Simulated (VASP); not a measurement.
# As in VASP: single point with PBE

Aim: the single point of As with PBE.

Program: VASP 6.6.1. These are calculated values, not measurements. Logs are shortened: lines on timing, memory, paths and dates and some standing lists are left out, and cuts for length are marked.

### Step 1. The cell of the first run

The cell holds a slab with vacuum, 6 atoms: a = 6.160 Å, b = 6.160 Å, c = 19.600 Å, α = 90.00°, β = 90.00°, γ = 120.00°.

### Step 2. Single point, PBE

File INCAR:

```
SYSTEM = As
  PREC = Accurate
  ENCUT = 400
  EDIFF = 1E-6
  ISMEAR = 0
  SIGMA = 0.04
  LREAL = .FALSE.
  LASPH = .TRUE.
  NELM = 120
  ALGO = Normal
  ISIF = 2
  LWAVE = .FALSE.
  LCHARG = .TRUE.
  LDIPOL = .TRUE.
  IDIPOL = 3
  DIPOL = 0.5 0.5 0.593
  GGA = PE
  LELF = .TRUE.
  LVHAR = .TRUE.
  LVACPOTAV = .TRUE.
  NBANDS = 24
  GGA_COMPAT = .FALSE.
  NELMDL = -8
```

File KPOINTS:

```
Automatic mesh
0
G
  6 6 1
  0 0 0
```

File POSCAR:

```
As
1.0
    6.1603531884      0.0000000000      0.0000000000
   -3.0801765942      5.3350223574      0.0000000000
    0.0000000000      0.0000000000     19.6000000000
As
6
Direct
    0.6666670000      0.6666670000      0.5583020103
    0.3338367111      0.9990643000      0.5582972900
    1.0014508128      0.3338946154      0.5582985614
    0.3339561893      0.3326524035      0.6283969023
    1.0001345020      0.6665693084      0.6284065370
    0.6678669316      1.0004069211      0.6283938037
```

Potentials or basis: VASP PAW PBE potentials, release 64 (As).

Command:

```bash
$ cat potpaw_PBE.64/As/POTCAR > POTCAR
$ mpirun -np 1 vasp_std > vasp.out
```

OUTCAR:

```text
SYSTEM = As
   PREC = Accurate
   ENCUT = 400
   EDIFF = 1E-6
   ISMEAR = 0
   LREAL = .FALSE.
   LASPH = .TRUE.
   NELM = 120
   ISIF = 2
   GGA = PE
   NELMDL = -8

 ion  position               nearest neighbor table
   1  0.667  0.667  0.558-   6 2.47   4 2.47   5 2.47
   2  0.334  0.999  0.558-   5 2.47   6 2.47   4 2.47
   3  0.001  0.334  0.558-   4 2.47   5 2.47   6 2.47
   4  0.334  0.333  0.628-   3 2.47   1 2.47   2 2.47
   5  0.000  0.667  0.628-   2 2.47   3 2.47   1 2.47
   6  0.668  0.000  0.628-   1 2.47   2 2.47   3 2.47

  LATTYP: Found a hexagonal cell.
 ALAT       =     6.1603531884
 C/A-ratio  =     3.1816357603

  Lattice vectors:

 A1 = (   6.1603531884,   0.0000000000,   0.0000000000)
 A2 = (  -3.0801765942,   5.3350223574,   0.0000000000)
 A3 = (   0.0000000000,   0.0000000000,  19.6000000000)

Analysis of symmetry for initial positions (statically):
=====================================================================
 Subroutine PRICEL returns:
 Original cell was already a primitive cell.

 Routine SETGRP: Setting up the symmetry group for a
 hexagonal supercell.

 Subroutine GETGRP returns: Found  1 space group operations
 (whereof  1 operations were pure point group operations)
 out of a pool of 24 trial point group operations.

The static configuration has the point symmetry C_1 .

Analysis of symmetry for dynamics (positions and initial velocities):
=====================================================================
 Subroutine PRICEL returns:
 Original cell was already a primitive cell.

 Routine SETGRP: Setting up the symmetry group for a
 hexagonal supercell.

 Subroutine GETGRP returns: Found  1 space group operations
 (whereof  1 operations were pure point group operations)
 out of a pool of 24 trial point group operations.

The dynamic configuration has the point symmetry C_1 .

 Subroutine INISYM returns: Found  1 space group operations
 (whereof  1 operations are pure point group operations),
 and found     1 'primitive' translations

----------------------------------------------------------------------------------------

                                     Primitive cell

  volume of cell :     644.1662

  direct lattice vectors                    reciprocal lattice vectors
     6.160353188  0.000000000  0.000000000     0.162328355  0.093720320  0.000000000
    -3.080176594  5.335022357  0.000000000     0.000000000  0.187440639  0.000000000
     0.000000000  0.000000000 19.600000000     0.000000000  0.000000000  0.051020408

  length of vectors
     6.160353188  6.160353188 19.600000000     0.187440639  0.187440639  0.051020408

  position of ions in fractional coordinates (direct lattice)
     0.666667000  0.666667000  0.558302010
     0.333836711  0.999064300  0.558297290
     0.001450813  0.333894615  0.558298561
     0.333956189  0.332652403  0.628396902
     0.000134502  0.666569308  0.628406537
     0.667866932  0.000406921  0.628393804

  ion indices of the primitive-cell ions
   primitive index   ion index
                 1           1
                 2           2
                 3           3
                 4           4
                 5           5
                 6           6

----------------------------------------------------------------------------------------

 KPOINTS: Automatic mesh

Automatic generation of k-mesh.
 Grid dimensions read from file:
 generate k-points for:    6    6    1

 Generating k-lattice:

  Cartesian coordinates                     Fractional coordinates (reciprocal lattice)
     0.027054726  0.015620053  0.000000000     0.166666667  0.000000000  0.000000000
     0.000000000  0.031240107  0.000000000     0.000000000  0.166666667  0.000000000
     0.000000000  0.000000000  0.051020408     0.000000000  0.000000000  1.000000000

  Length of vectors
     0.031240107  0.031240107  0.051020408

  Shift w.r.t. Gamma in fractional coordinates (k-lattice)
     0.000000000  0.000000000  0.000000000

 Subroutine IBZKPT returns following result:
 ===========================================

 Found     20 irreducible k-points:

 Following reciprocal coordinates:
            Coordinates               Weight
  0.000000  0.000000  0.000000      1.000000
  0.166667 -0.000000  0.000000      2.000000
  0.000000  0.166667  0.000000      2.000000
 -0.166667  0.166667  0.000000      2.000000
  0.333333  0.000000  0.000000      2.000000
  0.000000  0.333333  0.000000      2.000000
[... 12 lines left out ...]
  0.500000 -0.166667  0.000000      2.000000
  0.333333  0.333333  0.000000      2.000000
   k-points           NKPTS =     20   k-points in BZ     NKDIM =     20   number of bands    NBANDS=     24
   number of dos      NEDOS =    301   number of ions     NIONS =      6
   total plane-waves  NPLWV = 204800
   dimension x,y,z NGX =    40 NGY =   40 NGZ =  128
   dimension x,y,z NGXF=    80 NGYF=   80 NGZF=  256
   ions per type =               6
   NGX,Y,Z   is equivalent  to a cutoff of  10.79, 10.79, 10.86 a.u.
   NGXF,Y,Z  is equivalent  to a cutoff of  21.59, 21.59, 21.71 a.u.
 SYSTEM =  As
   PREC   = accura    normal or accurate (medium, high low for compatibility)
   ISTART =      0    job   : 0-new  1-cont  2-samecut
   ICHARG =      2    charge: 1-file 2-atom 10-const
   ISPIN  =      1    spin polarized calculation?
   LNONCOLLINEAR =      F non collinear calculations
   LSORBIT =      F    spin-orbit coupling
   LASPH  =      T    aspherical Exc in radial PAW
   ENCUT  =  400.0 eV  29.40 Ry    5.42 a.u.  10.05 10.05 31.96*2*pi/ulx,y,z
   NELM   =    120;   NELMIN=  2; NELMDL= -8     # of ELM steps
   EDIFF  = 0.1E-05   stopping-criterion for ELM
   LREAL  =      F    real-space projection
   EDIFFG = 0.1E-04   stopping-criterion for IOM
   NSW    =      0    number of steps for IOM
   IBRION =     -1    ionic relax: 0-MD 1-quasi-New 2-CG
   NFREE  =      0    steps in history (QN), initial steepest desc. (CG)
   ISIF   =      2    stress and relaxation
   ISYM   =      2    0-nonsym 1-usesym 2-fastsym
   POTIM  = 0.5000    time-step for ionic-motion
   TEBEG  =    0.0;   TEEND  =   0.0 temperature during run
   PSTRESS=    0.0 pullay stress
   NELECT =      30.0000    total number of electrons
   NUPDOWN=      -1.0000    fix difference up-down
   EMIN   =  10.00;   EMAX   =-10.00  energy-range for DOS
   EFERMI =   0.00;   METHOD = LEGACY
   ISMEAR =     0;   SIGMA  =   0.04  broadening in eV -4-tet -1-fermi 0-gaus
   EFERMI_NEDOS =   21; number of points for ismear=-14 and -15
   IALGO  =     38    algorithm
   IMIX   =      4    mixing-type and parameters
     AMIX     =   0.40;   BMIX     =  1.00
     AMIX_MAG =   1.60;   BMIX_MAG =  1.00
  volume/ion in A,a.u.               =     107.36       724.51
  Fermi-wavevector in a.u.,A,eV,Ry     =   0.589001  1.113050  4.720161  0.346922
  Thomas-Fermi vector in A             =   1.636484
   LORBIT       =      0    0 simple, 1 ext, 2 COOP (PROOUT), +10 PAW based schemes
   GGA     = PE    functional components
   LHFCALC =     F    Hartree Fock is set to
   AEXX    =    0.0000 exact exchange contribution
   IVDW    =     0    specifies the selected vdW correction
   LEPSILON=     F    determine dielectric tensor
   LRPA    =     F    only Hartree local field effects (RPA)
 non-spin polarized calculation
 Gauss-broadening in eV      SIGMA  =   0.04
  energy-cutoff  :      400.00
  volume of cell :      644.17
 maximum number of plane-waves:     11725
   NGX = 21   NGY = 21   NGZ = 63

 dipolmoment           0.000000      0.000000      0.000086 electrons x Angstroem

 number of electron      30.0000004 magnetization

 dipolmoment           0.000000      0.000000     -0.000003 electrons x Angstroem

 Free energy of the ion-electron system (eV)
  ---------------------------------------------------
  ext. energy  EPLUGINS =         0.00000000
  ---------------------------------------------------
  free energy    TOTEN  =       -27.94514596 eV

  energy without entropy =      -27.94514596  energy(sigma->0) =      -27.94514596

 E-fermi :  -3.2116     XC(G=0):  -2.6812

 val. band max:       -3.4132867800   @ k =   0.0000   0.0000   0.0000
 cond. band min:      -1.7909734554   @ k =   0.3333   0.3333   0.0000
 fundamental gap:      1.6223133245
 Fermi energy:        -3.2116253411

 k-point     1 :       0.0000    0.0000    0.0000
  band No.  band energies     occupation
      1     -17.1840      2.00000
      2     -13.4678      2.00000
      3     -13.4677      2.00000
      4     -13.4594      2.00000
      5     -13.4593      2.00000
      6     -10.5744      2.00000
[... 16 lines left out ...]
     23       1.3148      0.00000
     24       1.3152      0.00000

 k-point     2 :       0.1667   -0.0000    0.0000
  band No.  band energies     occupation
      1     -17.0559      2.00000
      2     -14.3270      2.00000
      3     -14.1018      2.00000
      4     -12.8948      2.00000
      5     -12.6211      2.00000
      6     -10.5492      2.00000
[... 16 lines left out ...]
     23       1.0313      0.00000
     24       1.6379      0.00000

 k-point     3 :       0.0000    0.1667    0.0000
  band No.  band energies     occupation
      1     -17.0559      2.00000
      2     -14.3270      2.00000
      3     -14.1018      2.00000
      4     -12.8948      2.00000
      5     -12.6211      2.00000
      6     -10.5492      2.00000
[... 16 lines left out ...]
     23       1.0313      0.00000
     24       1.6379      0.00000

 k-point     4 :      -0.1667    0.1667    0.0000
  band No.  band energies     occupation
      1     -17.0559      2.00000
      2     -14.3270      2.00000
      3     -14.1018      2.00000
      4     -12.8948      2.00000
      5     -12.6211      2.00000
      6     -10.5492      2.00000
[... 16 lines left out ...]
     23       1.0313      0.00000
     24       1.6409      0.00000

 k-point     5 :       0.3333    0.0000    0.0000
  band No.  band energies     occupation
      1     -16.6765      2.00000
      2     -15.2508      2.00000
      3     -14.4952      2.00000
      4     -12.6704      2.00000
      5     -11.6802      2.00000
      6     -10.5641      2.00000
[... 16 lines left out ...]
     23       1.3714      0.00000
     24       1.6212      0.00000

 k-point     6 :       0.0000    0.3333    0.0000
  band No.  band energies     occupation
      1     -16.6765      2.00000
      2     -15.2508      2.00000
      3     -14.4952      2.00000
      4     -12.6704      2.00000
      5     -11.6802      2.00000
      6     -10.5641      2.00000
[... 16 lines left out ...]
     23       1.3714      0.00000
     24       1.6212      0.00000
[... 271 lines left out ...]
 k-point    17 :      -0.3333    0.5000    0.0000
  band No.  band energies     occupation
      1     -16.3060      2.00000
      2     -15.5974      2.00000
      3     -14.9982      2.00000
      4     -12.1573      2.00000
      5     -11.3838      2.00000
      6     -10.7407      2.00000
[... 16 lines left out ...]
     23       1.1492      0.00000
     24       1.2293      0.00000

 k-point    18 :       0.1667    0.3333    0.0000
  band No.  band energies     occupation
      1     -16.3060      2.00000
      2     -15.5974      2.00000
      3     -14.9982      2.00000
      4     -12.1573      2.00000
      5     -11.3838      2.00000
      6     -10.7407      2.00000
[... 16 lines left out ...]
     23       1.1493      0.00000
     24       1.2293      0.00000

 k-point    19 :       0.5000   -0.1667    0.0000
  band No.  band energies     occupation
      1     -16.3060      2.00000
      2     -15.5974      2.00000
      3     -14.9982      2.00000
      4     -12.1573      2.00000
      5     -11.3838      2.00000
      6     -10.7407      2.00000
[... 16 lines left out ...]
     23       1.1493      0.00000
     24       1.2293      0.00000

 k-point    20 :       0.3333    0.3333    0.0000
  band No.  band energies     occupation
      1     -15.7205      2.00000
      2     -15.7181      2.00000
      3     -15.7149      2.00000
      4     -11.3172      2.00000
      5     -11.3149      2.00000
      6     -11.3133      2.00000
[... 16 lines left out ...]
     23       1.3005      0.00000
     24       1.3016      0.00000

------------------------ aborting loop because EDIFF is reached ----------------------------------------

  FORCE on cell =-STRESS in cart. coord.  units (eV):
  Direction    XX          YY          ZZ          XY          YZ          ZX
  --------------------------------------------------------------------------------------
  -------------------------------------------------------------------------------------
  Total        2.6761947      2.6763065      2.0570612      0.0000598     -0.0001709     -0.0001568
  in kB        6.6562612      6.6565393      5.1163454      0.0001486     -0.0004250     -0.0003901
  external PRESSURE =       6.1430487 kB  Pullay stress =       0.0000000 kB

 VOLUME and BASIS-vectors are now :
 -----------------------------------------------------------------------------
  energy-cutoff  :      400.00
  volume of cell :      644.17
      direct lattice vectors                 reciprocal lattice vectors
     6.160353188  0.000000000  0.000000000     0.162328355  0.093720320  0.000000000
    -3.080176594  5.335022357  0.000000000     0.000000000  0.187440639  0.000000000
     0.000000000  0.000000000 19.600000000     0.000000000  0.000000000  0.051020408

 POSITION                                       TOTAL-FORCE (eV/Angst)
 -----------------------------------------------------------------------------------
      2.05345      3.55668     10.94272         0.023846     -0.007203     -0.504075
     -1.02074      5.33003     10.94263        -0.005584      0.024616     -0.503995
     -1.01952      1.78134     10.94265        -0.018150     -0.017284     -0.504002
      1.03266      1.77471     12.31658         0.001295      0.007898      0.504006
     -2.05232      3.55616     12.31677         0.006043     -0.005162      0.503887
      4.11304      0.00217     12.31652        -0.007450     -0.002866      0.504179
 -----------------------------------------------------------------------------------
    total drift:                                0.000017     -0.000003      0.000589

  FREE ENERGIE OF THE ION-ELECTRON SYSTEM (eV)
  ---------------------------------------------------
  free  energy   TOTEN  =       -27.9451459599 eV

  energy  without entropy=      -27.9451459599  energy(sigma->0) =      -27.94514596

 vacuum level on the upper side and lower side of the slab         1.975         1.975
```

Wall time 11 min (1 thread of Intel Xeon (Emerald Rapids), shared host); peak memory 0.51 GiB.

What came out:

| Property | Result |
| --- | --- |
| Free energy | -27.9451 eV |
| Largest force | 0.505 eV/Å |
| Band gap on the k mesh | 1.62 eV |

Forces on the atoms (eV/Å):
```
As   0.024 -0.007 -0.504
As  -0.006  0.025 -0.504
As  -0.018 -0.017 -0.504
As   0.001  0.008  0.504
As   0.006 -0.005  0.504
As  -0.007 -0.003  0.504
```
